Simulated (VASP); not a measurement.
# Sn (P6/mmm) in VASP: single point with PBEsol

Aim: the single point of Sn with PBEsol.

Program: VASP 6.6.1. These are calculated values, not measurements. Logs are shortened: lines on timing, memory, paths and dates and some standing lists are left out, and cuts for length are marked.

## (1) The cell of the first run

The structure is hexagonal, space group P6/mmm (No. 191). The conventional cell has a = 5.331 Å, b = 5.331 Å, c = 3.205 Å, α = 90.00°, β = 90.00°, γ = 120.00°. Sn (site symmetry 6/mmm) has 14 Sn at 3.21 to 3.47 Å within 4.2 Å. Within 4.1 Å of Sn (site symmetry -6m2) lie 11 Sn at 3.08 to 3.47 Å.

This isn't the form of Sn at room conditions, which is tetragonal (white tin).

## (2) Single point, PBEsol

Input file INCAR:

```
  PREC = Accurate
  ENCUT = 520
  EDIFF = 1E-7
  ISMEAR = 0
  SIGMA = 0.1
  LREAL = F
  LASPH = T
  NELM = 100
  ALGO = Fast
  ISIF = 2
  LWAVE = F
  LCHARG = T
  GGA = PS
  LELF = T
  LVHAR = T
  NBANDS = 28
```

Input file KPOINTS:

```
Automatic mesh
0
Gamma
  12 12 14
```

Input file POSCAR:

```
Sn
1.0
    5.3314519969      0.0000000000      0.0000000000
   -2.6657259984      4.6171728684      0.0000000000
    0.0000000000      0.0000000000      3.2050161552
Sn
3
Direct
    0.0000000000      0.0000000000      0.0000000000
    0.3333333333      0.6666666667      0.5000000000
    0.6666666667      0.3333333333      0.5000000000
```

Potentials or basis: VASP PAW PBE potentials, release 64 (Sn_d).

On the command line:

```sh
$ cat potpaw_PBE.64/Sn_d/POTCAR > POTCAR
$ mpirun -np 1 vasp_std > vasp.out
```

OUTCAR:

```text
PREC = Accurate
   ENCUT = 520
   EDIFF = 1E-7
   ISMEAR = 0
   LREAL = F
   LASPH = T
   NELM = 100
   ISIF = 2
   GGA = PS

 ion  position               nearest neighbor table
   1  0.000  0.000  0.000-   2 3.47   3 3.47   2 3.47   3 3.47   2 3.47   2 3.47   3 3.47   3 3.47
                             3 3.47   3 3.47   2 3.47   2 3.47
   2  0.333  0.667  0.500-   3 3.08   3 3.08   3 3.08   1 3.47   1 3.47   1 3.47   1 3.47   1 3.47
                             1 3.47
   3  0.667  0.333  0.500-   2 3.08   2 3.08   2 3.08   1 3.47   1 3.47   1 3.47   1 3.47   1 3.47
                             1 3.47

  LATTYP: Found a hexagonal cell.
 ALAT       =     5.3314519969
 C/A-ratio  =     0.6011525860

  Lattice vectors:

 A1 = (   5.3314519969,   0.0000000000,   0.0000000000)
 A2 = (  -2.6657259984,   4.6171728684,   0.0000000000)
 A3 = (   0.0000000000,   0.0000000000,   3.2050161552)

Analysis of symmetry for initial positions (statically):
=====================================================================
 Subroutine PRICEL returns:
 Original cell was already a primitive cell.

 Routine SETGRP: Setting up the symmetry group for a
 hexagonal supercell.

 Subroutine GETGRP returns: Found 24 space group operations
 (whereof 24 operations were pure point group operations)
 out of a pool of 24 trial point group operations.

The static configuration has the point symmetry D_6h.

Analysis of symmetry for dynamics (positions and initial velocities):
=====================================================================
 Subroutine PRICEL returns:
 Original cell was already a primitive cell.

 Routine SETGRP: Setting up the symmetry group for a
 hexagonal supercell.

 Subroutine GETGRP returns: Found 24 space group operations
 (whereof 24 operations were pure point group operations)
 out of a pool of 24 trial point group operations.

The dynamic configuration has the point symmetry D_6h.

 Subroutine INISYM returns: Found 24 space group operations
 (whereof 24 operations are pure point group operations),
 and found     1 'primitive' translations

----------------------------------------------------------------------------------------

                                     Primitive cell

  volume of cell :      78.8954

  direct lattice vectors                    reciprocal lattice vectors
[... 81 lines left out ...]
   ISTART =      0    job   : 0-new  1-cont  2-samecut
   ICHARG =      2    charge: 1-file 2-atom 10-const
   ISPIN  =      1    spin polarized calculation?
   LNONCOLLINEAR =      F non collinear calculations
   LSORBIT =      F    spin-orbit coupling
   LASPH  =      T    aspherical Exc in radial PAW
   ENCUT  =  520.0 eV  38.22 Ry    6.18 a.u.   9.91  9.91  5.96*2*pi/ulx,y,z
   NELM   =    100;   NELMIN=  2; NELMDL= -5     # of ELM steps
   EDIFF  = 0.1E-06   stopping-criterion for ELM
   LREAL  =      F    real-space projection
   EDIFFG = 0.1E-05   stopping-criterion for IOM
   NSW    =      0    number of steps for IOM
   IBRION =     -1    ionic relax: 0-MD 1-quasi-New 2-CG
   NFREE  =      0    steps in history (QN), initial steepest desc. (CG)
   ISIF   =      2    stress and relaxation
   ISYM   =      2    0-nonsym 1-usesym 2-fastsym
   POTIM  = 0.5000    time-step for ionic-motion
   TEBEG  =    0.0;   TEEND  =   0.0 temperature during run
   PSTRESS=    0.0 pullay stress
   NELECT =      42.0000    total number of electrons
   NUPDOWN=      -1.0000    fix difference up-down
   EMIN   =  10.00;   EMAX   =-10.00  energy-range for DOS
   EFERMI =   0.00;   METHOD = LEGACY
   ISMEAR =     0;   SIGMA  =   0.10  broadening in eV -4-tet -1-fermi 0-gaus
   EFERMI_NEDOS =   21; number of points for ismear=-14 and -15
   IALGO  =     68    algorithm
   IMIX   =      4    mixing-type and parameters
     AMIX     =   0.40;   BMIX     =  1.00
     AMIX_MAG =   1.60;   BMIX_MAG =  1.00
  volume/ion in A,a.u.               =      26.30       177.47
  Fermi-wavevector in a.u.,A,eV,Ry     =   1.326806  2.507299 23.951876  1.760413
  Thomas-Fermi vector in A             =   2.456165
   LORBIT       =      0    0 simple, 1 ext, 2 COOP (PROOUT), +10 PAW based schemes
   GGA     = PS    functional components
   LHFCALC =     F    Hartree Fock is set to
   AEXX    =    0.0000 exact exchange contribution
   IVDW    =     0    specifies the selected vdW correction
   LEPSILON=     F    determine dielectric tensor
   LRPA    =     F    only Hartree local field effects (RPA)
 non-spin polarized calculation
 RMM-DIIS sequential band-by-band and
 Gauss-broadening in eV      SIGMA  =   0.10
  energy-cutoff  :      520.00
  volume of cell :       78.90
 maximum number of plane-waves:      2146
 NGX is ok and might be reduce to    40
   NGX = 19   NGY = 19   NGZ = 11

 number of electron      42.0000013 magnetization

 Free energy of the ion-electron system (eV)
  ---------------------------------------------------
  ext. energy  EPLUGINS =         0.00000000
  ---------------------------------------------------
  free energy    TOTEN  =       -12.68602600 eV

  energy without entropy =      -12.67721284  energy(sigma->0) =      -12.68161942

 E-fermi :   8.3505     XC(G=0): -10.6533

 val. band max:        8.3453122322   @ k =   0.1667   0.0833   0.3571
 cond. band min:       8.3562897740   @ k =   0.2500   0.2500   0.3571
 fundamental gap:      0.0109775418
 Fermi energy:         8.3504509844

 k-point     1 :       0.0000    0.0000    0.0000
  band No.  band energies     occupation
      1     -13.2736      2.00000
      2     -13.1727      2.00000
      3     -13.1727      2.00000
      4     -13.1627      2.00000
      5     -13.1151      2.00000
      6     -13.1151      2.00000
[... 733 lines left out ...]
     27      15.1771      0.00000
     28      16.8849      0.00000

 [... further k-points ...]
[... 5 lines left out ...]
  --------------------------------------------------------------------------------------
  -------------------------------------------------------------------------------------
  Total       -0.0493052     -0.0493052      0.0080892     -0.0000000     -0.0000000     -0.0000000
  in kB       -1.0012711     -1.0012711      0.1642719     -0.0000000     -0.0000000     -0.0000000
  external PRESSURE =      -0.6127568 kB  Pullay stress =       0.0000000 kB

 VOLUME and BASIS-vectors are now :
 -----------------------------------------------------------------------------
  energy-cutoff  :      520.00
  volume of cell :       78.90
      direct lattice vectors                 reciprocal lattice vectors
     5.331451997  0.000000000  0.000000000     0.187566164  0.108291375  0.000000000
    -2.665725998  4.617172868  0.000000000     0.000000000  0.216582751  0.000000000
     0.000000000  0.000000000  3.205016155     0.000000000  0.000000000  0.312010908

 POSITION                                       TOTAL-FORCE (eV/Angst)
 -----------------------------------------------------------------------------------
      0.00000      0.00000      0.00000         0.000000      0.000000      0.000000
     -0.00000      3.07812      1.60251        -0.000000      0.000000     -0.000000
      2.66573      1.53906      1.60251         0.000000     -0.000000      0.000000
 -----------------------------------------------------------------------------------
    total drift:                               -0.000000      0.000000      0.000000

  FREE ENERGIE OF THE ION-ELECTRON SYSTEM (eV)
  ---------------------------------------------------
  free  energy   TOTEN  =       -12.6860259987 eV

  energy  without entropy=      -12.6772128414  energy(sigma->0) =      -12.68161942
```

stdout:

```text
POSCAR found type information on POSCAR Sn
[... 25 lines left out ...]
 num prob  num prob  num prob  num prob  num prob  num prob  num prob  num prob  num prob  num prob  num prob  num prob  num prob  num prob  num prob  num prob  num prob  num prob  num prob  num prob  num prob  num prob  num prob  num prob  num prob  num prob  num prob  num prob  num prob  num prob  num prob  num prob  num prob  num prob  num prob  num prob  num prob  num prob  num prob  num prob  num prob  num prob  num prob  num prob  num prob  num prob  num prob  num prob  num prob  num prob  num prob  num prob  num prob  num prob  num prob  num prob  num prob  num prob  num prob  num prob RMM:  15    -0.126860259987E+02    0.94951E-08   -0.76336E-08  4997   0.272E-03
```

It took 3.5 min on 1 thread of Intel Xeon 6975P-C (Granite Rapids), shared host; peak memory 0.36 GiB.

Results:

| Property | Result |
| --- | --- |
| Free energy | -12.6860 eV |
| Pressure | -0.1 GPa |
| Band gap on the k mesh | zero (bands 21 and 22 overlap by 4.53 eV) |

Caveat: the PAW data sets were made with another functional, which shifts forces and pressure a little; spin-orbit coupling is left out, which moves the levels of the heavy elements.
